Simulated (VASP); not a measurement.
# LiF (P3m1) in VASP: notebook

The runs below take LiF through single point, with PBEsol.

Everything below comes from runs of VASP 6.6.1. Logs are shortened: lines on timing, memory, paths and dates and some standing lists are left out, and cuts for length are marked.

## Step 1: The cell of the first run

The structure is trigonal, space group P3m1 (No. 156). Conventional cell: a = 3.070 Å, b = 3.070 Å, c = 17.160 Å, α = 90.00°, β = 90.00°, γ = 120.00°. Li (site symmetry 3m) has 4 F at 1.86 Å within 2.5 Å. Within 2.5 Å of Li (site symmetry 3m) lie 4 F at 1.86 to 1.88 Å. Within 2.5 Å of Li (site symmetry 3m) lie 4 F at 1.86 to 1.87 Å. Within 2.5 Å of Li (site symmetry 3m) lie 4 F at 1.86 Å. Within 2.5 Å of Li (site symmetry 3m) lie 4 F at 1.86 to 1.88 Å. Li (site symmetry 3m) has 4 F at 1.87 to 1.88 Å within 2.5 Å. Within 2.5 Å of Li (site symmetry 3m) lie 4 F at 1.86 to 1.87 Å. Within 2.5 Å of F (site symmetry 3m) lie 4 Li at 1.86 Å.

## Step 2: Single point, PBEsol

Contents of INCAR:

```
PREC     = Accurate       # precision mode
ENCUT    = 520            # plane-wave cutoff, eV
EDIFF    = 1E-7           # SCF threshold, eV
ISMEAR   = 0              # smearing method
SIGMA    = 0.02           # smearing width, eV
LREAL    = False          # projectors in reciprocal space
LASPH    = True           # aspherical terms in the spheres
NELM     = 60             # most SCF steps
ALGO     = Normal         # electronic algorithm
ISIF     = 2              # what is computed and relaxed
LWAVE    = False          # write WAVECAR
LCHARG   = False          # write CHGCAR
GGA      = PS             # functional
NBANDS   = 48             # bands
```

Contents of KPOINTS:

```
Automatic mesh
0
Gamma
  9 9 2
```

Contents of POSCAR:

```
LiF
1.0
    3.0701786842      0.0000000000      0.0000000000
   -1.5350893421      2.6588527347      0.0000000000
    0.0000000000      0.0000000000     17.1599496554
Li F
7 7
Direct
    0.0000000000      0.0000000000     -0.0008068777
    0.3333333333      0.6666666667      0.1415599168
    0.6666666667      0.3333333333      0.2852453873
    0.3333333333      0.6666666667      0.4271970632
    0.6666666667      0.3333333333      0.5695613992
    0.0000000000      0.0000000000      0.7136069203
    0.3333333333      0.6666666667      0.8572409985
    0.0000000000      0.0000000000      0.1078141711
    0.3333333333      0.6666666667      0.2510476836
    0.6666666667      0.3333333333      0.3938035842
    0.3333333333      0.6666666667      0.5358162427
    0.6666666667      0.3333333333      0.6790646147
    0.0000000000      0.0000000000      0.8230494462
    0.3333333333      0.6666666667      0.9657994499
```

Potentials or basis: VASP PAW PBE potentials, release 64 (Li_sv, F).

Started as:

```
> cat potpaw_PBE.64/Li_sv/POTCAR potpaw_PBE.64/F/POTCAR > POTCAR
> mpirun -np 1 vasp_std > vasp.out
```

OUTCAR:

```text
PREC = Accurate
   ENCUT = 520
   EDIFF = 1E-7
   ISMEAR = 0
   LREAL = False
   LASPH = True
   NELM = 60
   ISIF = 2
   GGA = PS

 ion  position               nearest neighbor table
   1  0.000  0.000  0.999-  14 1.86  14 1.86  14 1.86   8 1.86
   2  0.333  0.667  0.142-   8 1.86   8 1.86   8 1.86   9 1.88
   3  0.667  0.333  0.285-  10 1.86   9 1.87   9 1.87   9 1.87
   4  0.333  0.667  0.427-  10 1.86  10 1.86  10 1.86  11 1.86
   5  0.667  0.333  0.570-  11 1.86  11 1.86  11 1.86  12 1.88
   6  0.000  0.000  0.714-  12 1.87  12 1.87  12 1.87  13 1.88
   7  0.333  0.667  0.857-  14 1.86  13 1.87  13 1.87  13 1.87
   8  0.000  0.000  0.108-   1 1.86   2 1.86   2 1.86   2 1.86
   9  0.333  0.667  0.251-   3 1.87   3 1.87   3 1.87   2 1.88
  10  0.667  0.333  0.394-   3 1.86   4 1.86   4 1.86   4 1.86
  11  0.333  0.667  0.536-   4 1.86   5 1.86   5 1.86   5 1.86
  12  0.667  0.333  0.679-   6 1.87   6 1.87   6 1.87   5 1.88
  13  0.000  0.000  0.823-   7 1.87   7 1.87   7 1.87   6 1.88
  14  0.333  0.667  0.966-   7 1.86   1 1.86   1 1.86   1 1.86

  LATTYP: Found a hexagonal cell.
 ALAT       =     3.0701786842
 C/A-ratio  =     5.5892348363

  Lattice vectors:

 A1 = (   3.0701786842,   0.0000000000,   0.0000000000)
 A2 = (  -1.5350893421,   2.6588527347,   0.0000000000)
 A3 = (   0.0000000000,   0.0000000000,  17.1599496554)

Analysis of symmetry for initial positions (statically):
=====================================================================
 Subroutine PRICEL returns:
 Original cell was already a primitive cell.

 Routine SETGRP: Setting up the symmetry group for a
 hexagonal supercell.

 Subroutine GETGRP returns: Found  6 space group operations
 (whereof  6 operations were pure point group operations)
 out of a pool of 24 trial point group operations.

The static configuration has the point symmetry C_3v.

Analysis of symmetry for dynamics (positions and initial velocities):
=====================================================================
 Subroutine PRICEL returns:
 Original cell was already a primitive cell.

 Routine SETGRP: Setting up the symmetry group for a
 hexagonal supercell.

 Subroutine GETGRP returns: Found  6 space group operations
 (whereof  6 operations were pure point group operations)
 out of a pool of 24 trial point group operations.

[... 135 lines left out ...]
   NUPDOWN=      -1.0000    fix difference up-down
   EMIN   =  10.00;   EMAX   =-10.00  energy-range for DOS
   EFERMI =   0.00;   METHOD = LEGACY
   ISMEAR =     0;   SIGMA  =   0.02  broadening in eV -4-tet -1-fermi 0-gaus
   EFERMI_NEDOS =   21; number of points for ismear=-14 and -15
   IALGO  =     38    algorithm
   IMIX   =      4    mixing-type and parameters
     AMIX     =   0.40;   BMIX     =  1.00
     AMIX_MAG =   1.60;   BMIX_MAG =  1.00
  volume/ion in A,a.u.               =      10.01        67.52
  Fermi-wavevector in a.u.,A,eV,Ry     =   1.299121  2.454982 22.962754  1.687715
  Thomas-Fermi vector in A             =   2.430405
   LORBIT       =      0    0 simple, 1 ext, 2 COOP (PROOUT), +10 PAW based schemes
   GGA     = PS    functional components
   LHFCALC =     F    Hartree Fock is set to
   AEXX    =    0.0000 exact exchange contribution
   IVDW    =     0    specifies the selected vdW correction
   LEPSILON=     F    determine dielectric tensor
   LRPA    =     F    only Hartree local field effects (RPA)
 non-spin polarized calculation
 Gauss-broadening in eV      SIGMA  =   0.02
  energy-cutoff  :      520.00
  volume of cell :      140.08
 maximum number of plane-waves:      3795
 NGX is ok and might be reduce to    24

 number of electron      69.9999933 magnetization

 Free energy of the ion-electron system (eV)
  ---------------------------------------------------
  ext. energy  EPLUGINS =         0.00000000
  ---------------------------------------------------
  free energy    TOTEN  =       -68.54490308 eV

  energy without entropy =      -68.54490308  energy(sigma->0) =      -68.54490308

 E-fermi :  -2.4661     XC(G=0):  -8.9973

 val. band max:       -2.6179746059   @ k =   0.0000   0.0000   0.0000
 cond. band min:       5.0079713994   @ k =   0.0000   0.0000   0.0000
 fundamental gap:      7.6259460053
 Fermi energy:        -2.4661168174

 k-point     1 :       0.0000    0.0000    0.0000
  band No.  band energies     occupation
      1     -42.4061      2.00000
      2     -42.3707      2.00000
      3     -42.3629      2.00000
      4     -42.3508      2.00000
      5     -42.3334      2.00000
      6     -42.3072      2.00000
[... 1189 lines left out ...]
     46      11.2574      0.00000
     47      11.7915      0.00000
 [bands above 47 left out]

------------------------ aborting loop because EDIFF is reached ----------------------------------------

  FORCE on cell =-STRESS in cart. coord.  units (eV):
  Direction    XX          YY          ZZ          XY          YZ          ZX
  --------------------------------------------------------------------------------------
  -------------------------------------------------------------------------------------
  Total       -0.0354825     -0.0354825     -0.0011668      0.0000000      0.0000000     -0.0000000
  in kB       -0.4058359     -0.4058359     -0.0133457      0.0000000      0.0000000     -0.0000000
  external PRESSURE =      -0.2750059 kB  Pullay stress =       0.0000000 kB

 VOLUME and BASIS-vectors are now :
 -----------------------------------------------------------------------------
  energy-cutoff  :      520.00
  volume of cell :      140.08
      direct lattice vectors                 reciprocal lattice vectors
     3.070178684  0.000000000  0.000000000     0.325713941  0.188051032  0.000000000
    -1.535089342  2.658852735  0.000000000     0.000000000  0.376102063  0.000000000
     0.000000000  0.000000000 17.159949655     0.000000000  0.000000000  0.058275229

 POSITION                                       TOTAL-FORCE (eV/Angst)
 -----------------------------------------------------------------------------------
      0.00000      0.00000     17.14610        -0.000000      0.000000     -0.000365
     -0.00000      1.77257      2.42916         0.000000     -0.000000     -0.000066
      1.53509      0.88628      4.89480        -0.000000      0.000000     -0.003450
     -0.00000      1.77257      7.33068         0.000000     -0.000000     -0.001884
      1.53509      0.88628      9.77364        -0.000000      0.000000      0.001210
      0.00000      0.00000     12.24546        -0.000000      0.000000      0.001237
     -0.00000      1.77257     14.71021        -0.000000      0.000000     -0.002427
      0.00000      0.00000      1.85009         0.000000      0.000000      0.000561
     -0.00000      1.77257      4.30797        -0.000000     -0.000000      0.001799
      1.53509      0.88628      6.75765        -0.000000     -0.000000     -0.000180
     -0.00000      1.77257      9.19458        -0.000000      0.000000      0.003040
      1.53509      0.88628     11.65271        -0.000000      0.000000     -0.001681
      0.00000      0.00000     14.12349        -0.000000     -0.000000     -0.001413
     -0.00000      1.77257     16.57307         0.000000     -0.000000      0.003619
 -----------------------------------------------------------------------------------
    total drift:                                0.000000     -0.000005      0.000343

  FREE ENERGIE OF THE ION-ELECTRON SYSTEM (eV)
  ---------------------------------------------------
  free  energy   TOTEN  =       -68.5449030786 eV

  energy  without entropy=      -68.5449030786  energy(sigma->0) =      -68.54490308
```

stdout:

```text
POSCAR found type information on POSCAR LiF
 POSCAR found :  2 types and      14 ions
 scaLAPACK will be used
 -----------------------------------------------------------------------------
|                                                                             |
|                                                                             |
|     You enforced a specific xc type in the INCAR file but a different       |
|     I HOPE YOU KNOW WHAT YOU ARE DOING!                                     |
|                                                                             |
 -----------------------------------------------------------------------------

 LDA part: xc-table for (Slater+PW92), standard interpolation
 POSCAR, INCAR and KPOINTS ok, starting setup
 FFT: planning ... GRIDC
 FFT: planning ... GRID_SOFT
 FFT: planning ... GRID
 WAVECAR not read
 entering main loop
```

Run time: 4.1 min. Hardware: 1 thread of Oxide Virtual Turin-like, shared host; peak memory 0.27 GiB.

What came out:

```
Free energy            : -68.5449 eV
Largest force          : 0.004 eV/Å
Band gap on the k mesh : 7.63 eV
```

Forces on the atoms (eV/Å):
```
Li   0.000  0.000  0.000
Li   0.000  0.000  0.000
Li   0.000  0.000 -0.003
Li   0.000  0.000 -0.002
Li   0.000  0.000  0.001
Li   0.000  0.000  0.001
Li   0.000  0.000 -0.002
F    0.000  0.000  0.001
F    0.000  0.000  0.002
F    0.000  0.000  0.000
F    0.000  0.000  0.003
F    0.000  0.000 -0.002
F    0.000  0.000 -0.001
F    0.000  0.000  0.004
```

Caveat: the cutoff is under 1.25 times the usual one of these potentials, so pressure, stress and relaxed cells hold a basis-set (Pulay) error; the PAW data sets were made with another functional, which shifts forces and pressure a little. A k mesh can miss the band edges.

## Step 3: Single point, PBEsol

Contents of INCAR:

```
SYSTEM = LiF
  PREC = Accurate
  ENCUT = 520
  EDIFF = 1E-6
  ISMEAR = 0
  SIGMA = 0.02
  LREAL = Auto
  LASPH = .TRUE.
  NELM = 80
  ALGO = Normal
  ISIF = 2
  LWAVE = .FALSE.
  LCHARG = .TRUE.
  GGA = PS
  LELF = .TRUE.
  LVHAR = .TRUE.
  NBANDS = 60
```

Contents of KPOINTS:

```
Automatic mesh
0
G
  9 9 2
  0 0 0
```

Contents of POSCAR:

```
LiF
1.0
    3.0646216026      0.0000000000      0.0000000000
   -1.5323108013      2.6540401609      0.0000000000
    0.0000000000      0.0000000000     22.1486612541
Li F
9 9
Direct
    0.0000000000      0.0000000000      0.0001602510
    0.3333333333      0.6666666667      0.1104100825
    0.0000000000      0.0000000000      0.2209780710
    0.6666666667      0.3333333333      0.3327806871
    0.3333333333      0.6666666667      0.4442618443
    0.6666666667      0.3333333333      0.5547946980
    0.0000000000      0.0000000000      0.6663326839
    0.6666666667      0.3333333333      0.7768571995
    0.3333333333      0.6666666667      0.8886656935
    0.0000000000      0.0000000000      0.0841661818
    0.3333333333      0.6666666667      0.1944652193
    0.0000000000      0.0000000000      0.3056783537
    0.6666666667      0.3333333333      0.4174356043
    0.3333333333      0.6666666667      0.5282891320
    0.6666666667      0.3333333333      0.6394816815
    0.0000000000      0.0000000000      0.7503628822
    0.6666666667      0.3333333333      0.8615615938
    0.3333333333      0.6666666667      0.9733181406
```

Potentials or basis: VASP PAW PBE potentials, release 64 (Li_sv, F).

Started as:

```
> cat potpaw_PBE.64/Li_sv/POTCAR potpaw_PBE.64/F/POTCAR > POTCAR
> mpirun -np 1 vasp_std > vasp.out
```

Wall time 8.9 min (1 thread of Oxide Virtual Turin-like, shared host); peak memory 0.33 GiB.

The run converged. Its results:

```yaml
Free_energy: -88.1036 eV
Largest_force: 0.009 eV/Å
Band_gap_on_the_k_mesh: 7.64 eV
```

Forces on the atoms (eV/Å):
```
Li   0.000  0.000 -0.006
Li   0.000  0.000 -0.006
Li   0.000  0.000  0.001
Li   0.000  0.000  0.004
Li   0.000  0.000  0.000
Li   0.000  0.000  0.006
Li   0.000  0.000  0.002
Li   0.000  0.000  0.001
Li   0.000  0.000  0.005
F    0.000  0.000  0.000
F    0.000  0.000  0.002
F    0.000  0.000  0.000
F    0.000  0.000 -0.005
F    0.000  0.000  0.004
F    0.000  0.000 -0.004
F    0.000  0.000 -0.009
F    0.000  0.000  0.001
F    0.000  0.000  0.004
```

Levels at points of the mesh, in eV from the valence-band top:
| k point | band 42 | band 43 | band 44 | band 45 | band 46 | band 47 | band 48 | band 49 |
| --- | --- | --- | --- | --- | --- | --- | --- | --- |
| (0.00, 0.00, 0.00) | -0.08 | -0.05 | -0.05 | 0.00 | 7.64 | 7.98 | 8.01 | 8.95 |
| (0.00, 0.00, 0.50) | -0.08 | -0.06 | -0.06 | -0.06 | 7.72 | 7.74 | 8.40 | 8.43 |

Caveat: the cutoff is under 1.25 times the usual one of these potentials, so pressure, stress and relaxed cells hold a basis-set (Pulay) error; the PAW data sets were made with another functional, which shifts forces and pressure a little.
